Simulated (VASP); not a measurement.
# GaSb in VASP: relaxation of the atoms with PBE+D3(BJ)

Aim: the relaxation of the atoms of GaSb with PBE+D3(BJ).

Program: VASP 6.6.1. These are calculated values, not measurements. Logs are shortened: lines on timing, memory, paths and dates and some standing lists are left out, and cuts for length are marked.

## Step 1: The cell of the first run

The cell holds a slab with vacuum, 4 atoms: a = 4.349 Å, b = 4.349 Å, c = 18.910 Å, α = 90.00°, β = 90.00°, γ = 120.00°.

## Step 2: Relaxation of the atoms, PBE+D3(BJ) (layers slid over each other)

INCAR reads:

```
  ALGO = Normal
  DIPOL = 0.5 0.5 0.348
  EDIFF = 1E-7
  EDIFFG = -0.003
  ENCUT = 450
  GGA = PE
  GGA_COMPAT = False
  IBRION = 2
  IDIPOL = 3
  ISIF = 2
  ISMEAR = 0
  IVDW = 12
  LASPH = True
  LCHARG = False
  LDIPOL = True
  LREAL = False
  LWAVE = False
  NELM = 120
  NELMDL = -8
  NELMIN = 4
  NSW = 40
  PREC = Accurate
  SIGMA = 0.05
```

KPOINTS reads:

```
k-points
0
Gamma
  6 6 1
```

POSCAR reads:

```
GaSb
1.0
    4.3491655207      0.0000000000      0.0000000000
   -2.1745827604      3.7664878262      0.0000000000
    0.0000000000      0.0000000000     18.9102906451
Ga Sb
2 2
Selective dynamics
Direct
    0.3333333333      0.6666666667      0.2895923633  F F T
    0.7777777778      0.7777777778      0.4593184858  F F T
    0.6666666667      0.3333333333      0.2379656709  F F F
    0.4444444444      1.1111111111      0.4057989158  F F T
```

Potentials or basis: VASP PAW PBE potentials, release 64 (Ga_d, Sb).

Launch:

```console
$ cat potpaw_PBE.64/Ga_d/POTCAR potpaw_PBE.64/Sb/POTCAR > POTCAR
$ mpirun -np 1 vasp_std > vasp.out
```

OUTCAR:

```text
EDIFF = 1E-7
   EDIFFG = -0.003
   ENCUT = 450
   GGA = PE
   IBRION = 2
   ISIF = 2
   ISMEAR = 0
   IVDW = 12
   LASPH = True
   LREAL = False
   NELM = 120
   NELMDL = -8
   NELMIN = 4
   NSW = 40
   PREC = Accurate
 IVDW          = 12

 ion  position               nearest neighbor table
   1  0.333  0.667  0.290-   3 2.69   3 2.69   3 2.69   4 2.80
   2  0.778  0.778  0.459-   4 2.71   4 2.71   4 2.71
   3  0.667  0.333  0.238-   1 2.69   1 2.69   1 2.69   4 3.32
   4  0.444  0.111  0.406-   2 2.71   2 2.71   2 2.71   1 2.80   3 3.32

  LATTYP: Found a hexagonal cell.
 ALAT       =     4.3491655207
 C/A-ratio  =     4.3480273526

  Lattice vectors:

 A1 = (   4.3491655207,   0.0000000000,   0.0000000000)
 A2 = (  -2.1745827604,   3.7664878262,   0.0000000000)
 A3 = (   0.0000000000,   0.0000000000,  18.9102906451)

Analysis of symmetry for initial positions (statically):
=====================================================================
 Subroutine PRICEL returns:
 Original cell was already a primitive cell.

 Routine SETGRP: Setting up the symmetry group for a
 hexagonal supercell.

 Subroutine GETGRP returns: Found  1 space group operations
 (whereof  1 operations were pure point group operations)
 out of a pool of 24 trial point group operations.

The static configuration has the point symmetry C_1 .

Analysis of symmetry for dynamics (positions and initial velocities):
=====================================================================
 Subroutine PRICEL returns:
 Original cell was already a primitive cell.

 Routine SETGRP: Setting up the symmetry group for a
 hexagonal supercell.

 Subroutine GETGRP returns: Found  1 space group operations
 (whereof  1 operations were pure point group operations)
 out of a pool of 24 trial point group operations.

The dynamic configuration has the point symmetry C_1 .

Analysis of constrained symmetry for selective dynamics:
=====================================================================
 Subroutine PRICEL returns:
 Original cell was already a primitive cell.

 Routine SETGRP: Setting up the symmetry group for a
 hexagonal supercell.

 Subroutine GETGRP returns: Found  1 space group operations
 (whereof  1 operations were pure point group operations)
 out of a pool of 24 trial point group operations.

The constrained configuration has the point symmetry C_1 .

 Subroutine INISYM returns: Found  1 space group operations
 (whereof  1 operations are pure point group operations),
 and found     1 'primitive' translations

----------------------------------------------------------------------------------------

                                     Primitive cell

  volume of cell :     309.7710

  direct lattice vectors                    reciprocal lattice vectors
     4.349165521  0.000000000  0.000000000     0.229929166  0.132749666  0.000000000
    -2.174582760  3.766487826  0.000000000     0.000000000  0.265499332  0.000000000
     0.000000000  0.000000000 18.910290645     0.000000000  0.000000000  0.052881260

  length of vectors
     4.349165521  4.349165521 18.910290645     0.265499332  0.265499332  0.052881260

  position of ions in fractional coordinates (direct lattice)
     0.333333333  0.666666667  0.289592363
     0.777777778  0.777777778  0.459318486
     0.666666667  0.333333333  0.237965671
     0.444444444  0.111111111  0.405798916

  ion indices of the primitive-cell ions
   primitive index   ion index
                 1           1
                 2           2
                 3           3
                 4           4

----------------------------------------------------------------------------------------

 KPOINTS: k-points

Automatic generation of k-mesh.
 Grid dimensions read from file:
 generate k-points for:    6    6    1

 Generating k-lattice:

  Cartesian coordinates                     Fractional coordinates (reciprocal lattice)
     0.038321528  0.022124944  0.000000000     0.166666667 -0.000000000  0.000000000
     0.000000000  0.044249889  0.000000000     0.000000000  0.166666667  0.000000000
     0.000000000  0.000000000  0.052881260     0.000000000  0.000000000  1.000000000

  Length of vectors
     0.044249889  0.044249889  0.052881260

  Shift w.r.t. Gamma in fractional coordinates (k-lattice)
     0.000000000  0.000000000  0.000000000

 Subroutine IBZKPT returns following result:
 ===========================================

 Found     20 irreducible k-points:

 Following reciprocal coordinates:
            Coordinates               Weight
  0.000000  0.000000  0.000000      1.000000
  0.166667 -0.000000  0.000000      2.000000
  0.000000  0.166667  0.000000      2.000000
 -0.166667  0.166667  0.000000      2.000000
  0.333333 -0.000000  0.000000      2.000000
  0.000000  0.333333  0.000000      2.000000
[... 12 lines left out ...]
  0.500000 -0.166667  0.000000      2.000000
  0.333333  0.333333  0.000000      2.000000
   k-points           NKPTS =     20   k-points in BZ     NKDIM =     20   number of bands    NBANDS=     22
   number of dos      NEDOS =    301   number of ions     NIONS =      4
   total plane-waves  NPLWV = 126000
   dimension x,y,z NGX =    30 NGY =   30 NGZ =  140
   dimension x,y,z NGXF=    60 NGYF=   60 NGZF=  280
   ions per type =               2   2
   NGX,Y,Z   is equivalent  to a cutoff of  11.47, 11.47, 12.31 a.u.
   NGXF,Y,Z  is equivalent  to a cutoff of  22.93, 22.93, 24.62 a.u.
 SYSTEM =  unknown system
   PREC   = accura    normal or accurate (medium, high low for compatibility)
   ISTART =      0    job   : 0-new  1-cont  2-samecut
   ICHARG =      2    charge: 1-file 2-atom 10-const
   ISPIN  =      1    spin polarized calculation?
   LNONCOLLINEAR =      F non collinear calculations
   LSORBIT =      F    spin-orbit coupling
   LASPH  =      T    aspherical Exc in radial PAW
   ENCUT  =  450.0 eV  33.07 Ry    5.75 a.u.   7.52  7.52 32.71*2*pi/ulx,y,z
   NELM   =    120;   NELMIN=  4; NELMDL= -8     # of ELM steps
   EDIFF  = 0.1E-06   stopping-criterion for ELM
   LREAL  =      F    real-space projection
   EDIFFG = -.3E-02   stopping-criterion for IOM
   NSW    =     40    number of steps for IOM
   IBRION =      2    ionic relax: 0-MD 1-quasi-New 2-CG
   NFREE  =      1    steps in history (QN), initial steepest desc. (CG)
   ISIF   =      2    stress and relaxation
   ISYM   =      2    0-nonsym 1-usesym 2-fastsym
   POTIM  = 0.5000    time-step for ionic-motion
   TEBEG  =    0.0;   TEEND  =   0.0 temperature during run
   PSTRESS=    0.0 pullay stress
   NELECT =      36.0000    total number of electrons
   NUPDOWN=      -1.0000    fix difference up-down
   EMIN   =  10.00;   EMAX   =-10.00  energy-range for DOS
   EFERMI =   0.00;   METHOD = LEGACY
   ISMEAR =     0;   SIGMA  =   0.05  broadening in eV -4-tet -1-fermi 0-gaus
   EFERMI_NEDOS =   21; number of points for ismear=-14 and -15
   IALGO  =     38    algorithm
   IMIX   =      4    mixing-type and parameters
     AMIX     =   0.40;   BMIX     =  1.00
     AMIX_MAG =   1.60;   BMIX_MAG =  1.00
  volume/ion in A,a.u.               =      77.44       522.61
  Fermi-wavevector in a.u.,A,eV,Ry     =   0.798906  1.509713  8.683919  0.638250
  Thomas-Fermi vector in A             =   1.905907
   LORBIT       =      0    0 simple, 1 ext, 2 COOP (PROOUT), +10 PAW based schemes
   GGA     = PE    functional components
   LHFCALC =     F    Hartree Fock is set to
   AEXX    =    0.0000 exact exchange contribution
   IVDW    =    12    specifies the selected vdW correction
   LEPSILON=     F    determine dielectric tensor
   LRPA    =     F    only Hartree local field effects (RPA)
 conjugate gradient relaxation of ions
 non-spin polarized calculation
 Gauss-broadening in eV      SIGMA  =   0.05
  energy-cutoff  :      450.00
  volume of cell :      309.77
 maximum number of plane-waves:      6743
   NGX = 15   NGY = 15   NGZ = 65

 dipolmoment           0.000000      0.000000      0.028747 electrons x Angstroem

--------------------------------------- Ionic step        1  -------------------------------------------

 number of electron      36.0000014 magnetization

 Free energy of the ion-electron system (eV)
  ---------------------------------------------------
  ext. energy  EPLUGINS =         0.00000000
  ---------------------------------------------------
  free energy    TOTEN  =       -13.22363978 eV

  energy without entropy =      -13.22198013  energy(sigma->0) =      -13.22280996

------------------------ aborting loop because EDIFF is reached ----------------------------------------

 Edisp (eV)   -0.93756

 E8    (eV) :    -0.4599

  FORCE on cell =-STRESS in cart. coord.  units (eV):
  Direction    XX          YY          ZZ          XY          YZ          ZX
  --------------------------------------------------------------------------------------
  -------------------------------------------------------------------------------------
  Total      -0.69008     0.26397     0.13095     0.05813    -0.37046    -0.30970
  in kB      -3.56921     1.36528     0.67730     0.30067    -1.91606    -1.60181
  external pressure =       -0.51 kB  Pullay stress =        0.00 kB
[... 67 lines left out ...]
--------------------------------------- Ionic step        3  -------------------------------------------

 number of electron      36.0000018 magnetization

------------------------ aborting loop because EDIFF is reached ----------------------------------------

 vacuum level on the upper side and lower side of the slab       (xc-potential included)        -0.218        -0.016

 Edisp (eV)   -0.93629

 E8    (eV) :    -0.4592

  FORCE on cell =-STRESS in cart. coord.  units (eV):
  Direction    XX          YY          ZZ          XY          YZ          ZX
  --------------------------------------------------------------------------------------
  -------------------------------------------------------------------------------------
  Total      -0.69486     0.25525    -0.03039     0.07236    -0.35911    -0.26084
  in kB      -3.59393     1.32021    -0.15720     0.37425    -1.85736    -1.34910
  external pressure =       -0.81 kB  Pullay stress =        0.00 kB
[... 233 lines left out ...]
  energy  without entropy=      -14.1635384297  energy(sigma->0) =      -14.16437918

--------------------------------------- Ionic step        9  -------------------------------------------

 number of electron      36.0000013 magnetization

 dipolmoment           0.000000      0.000000     -0.017303 electrons x Angstroem

 Free energy of the ion-electron system (eV)
  ---------------------------------------------------
  ext. energy  EPLUGINS =         0.00000000
  ---------------------------------------------------
  free energy    TOTEN  =       -13.22888506 eV

  energy without entropy =      -13.22720429  energy(sigma->0) =      -13.22804468

 E-fermi :  -0.8367     XC(G=0):  -4.0598

 val. band max:       -0.9557144047   @ k =   0.5000  -0.0000   0.0000
 cond. band min:      -0.8358334844   @ k =   0.5000  -0.1667   0.0000
 fundamental gap:      0.1198809203
 Fermi energy:        -0.8367128384

 k-point     1 :       0.0000    0.0000    0.0000
  band No.  band energies     occupation
      1     -15.8743      2.00000
      2     -15.8620      2.00000
      3     -15.8443      2.00000
      4     -15.8224      2.00000
      5     -15.8110      2.00000
      6     -15.7169      2.00000
[... 489 lines left out ...]
     21       2.8834      0.00000
     22       3.4714      0.00000

------------------------ aborting loop because EDIFF is reached ----------------------------------------

 vacuum level on the upper side and lower side of the slab       (xc-potential included)        -0.106         0.070

 Edisp (eV)   -0.93634

 E8    (eV) :    -0.4593

  FORCE on cell =-STRESS in cart. coord.  units (eV):
  Direction    XX          YY          ZZ          XY          YZ          ZX
  --------------------------------------------------------------------------------------
  -------------------------------------------------------------------------------------
  Total      -0.69899     0.26679    -0.07398     0.07381    -0.34134    -0.23856
  in kB      -3.61526     1.37990    -0.38264     0.38176    -1.76548    -1.23389
  external pressure =       -0.87 kB  Pullay stress =        0.00 kB
[... 19 lines left out ...]
  FREE ENERGIE OF THE ION-ELECTRON SYSTEM (eV)
  ---------------------------------------------------
  free  energy   TOTEN  =       -14.1652228663 eV

  energy  without entropy=      -14.1635420899  energy(sigma->0) =      -14.16438248

 reached required accuracy - stopping structural energy minimisation

 vacuum level on the upper side and lower side of the slab         3.266         3.436
```

Wall time 11 min (1 thread of Intel Xeon 8259CL, shared host); peak memory 0.43 GiB.

Results:

- Free energy: -14.1652 eV
- Energy gained by relaxing: 1.0 meV/atom
- Ionic steps: 9
- Band gap on the k mesh: zero (bands 18 and 19 overlap by 0.12 eV)
- Dispersion energy per atom: -0.234 eV

Step by step:
| step | energy change (eV) | largest force on free atoms (eV/Å) | pressure (GPa) |
| --- | --- | --- | --- |
| 1 | 0.0000 | 0.1231 | -0.05 |
| 2 | -0.0014 | 0.0992 | -0.06 |
| 3 | -0.0038 | 0.0271 | -0.08 |
| 4 | -0.0040 | 0.0111 | -0.09 |
| 5 | -0.0040 | 0.0109 | -0.09 |
| 6 | -0.0040 | 0.0077 | -0.09 |
| 7 | -0.0040 | 0.0043 | -0.09 |
| 8 | -0.0040 | 0.0047 | -0.09 |
| 9 | -0.0040 | 0.0027 | -0.09 |

Final structure:
```xyz
4
Lattice="4.3492 0.0000 0.0000 -2.1746 3.7665 0.0000 0.0000 0.0000 18.9103" Properties=species:S:1:pos:R:3 pbc="T T T"
Ga    0.0000    2.5110    5.4502
Ga    1.6913    2.9295    8.7167
Sb    2.1746    1.2555    4.5000
Sb    1.6913    0.4185    7.6530
```

Levels at points of the mesh, in eV from the Fermi level:
```csv
k point,band 16,band 17,band 18,band 19,band 20,band 21
"(0.00, 0.00, 0.00)",-0.67,-0.48,-0.23,0.59,0.93,1.82
"(0.50, 0.00, 0.00)",-2.29,-1.49,-0.66,-0.12,0.53,1.98
"(0.00, 0.50, 0.00)",-2.21,-1.98,-1.24,0.78,1.18,1.77
"(0.50, 0.50, 0.00)",-2.04,-1.79,-1.04,0.42,1.08,1.96
```

Caveat: the cell differs from its parent crystal (layers slid over each other); spin-orbit coupling is left out, which moves the levels of the heavy elements.

The gap in the log of VASP goes by the Fermi energy; the results here count the filled bands.